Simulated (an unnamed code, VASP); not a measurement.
## Two plane-wave programs on GaP

```
Ga P
1.0
     0.00000    2.69565    2.69565
     2.69565    0.00000    2.69565
     2.69565    2.69565    0.00000
Ga P
1 1
Direct
  0.00000 0.00000 0.00000
  0.25000 0.25000 0.25000
```

Alike in both runs: task single point; functional LDA; k mesh 10 × 10 × 10; occupations gaussian, width 0.02 eV; no spin polarisation.

|  | VASP | unnamed code |
| --- | --- | --- |
| version | VASP 6.6.1 | unnamed code |
| potentials or method | VASP PAW LDA potentials, release 64 (Ga_d, P) | scalar-relativistic, plane waves, PAW |
| plane-wave cutoff (eV) | 500 | 420 |
| valence electrons in the cell | 18 | 18 |

|  | VASP | unnamed code | unnamed code less VASP |
| --- | --- | --- | --- |
| gap on the k mesh at the Fermi level (eV) | 1.40 | 1.40 | -0.001 |
| least direct gap on the mesh (eV) | 1.91 | 1.88 | -0.029 |
| pressure (GPa) | 0.1 | 0.0 | -0.08 |

LDA's correlation is that of Perdew and Zunger in VASP and of Perdew and Wang (1992) in the unnamed code.

Time and hardware:

|  | VASP | unnamed code |
| --- | --- | --- |
| wall time | not given | 2.1 s |
| run on | 1 core | 2 threads |
| processor | Intel Xeon 8259CL | Intel Xeon 6975P-C (Granite Rapids) |
| launch command | `mpirun -np 1 vasp_std > vasp.out` | `dft run input.yaml --threads 2 --pin off --max-ram 5120MiB --backend cpu --events-out ev --progress --plain --runs-dir out` |

Each time is that of a single run on a shared host, so it is rough. A run may also have computed things that aren't shown. The unnamed code was a development build.
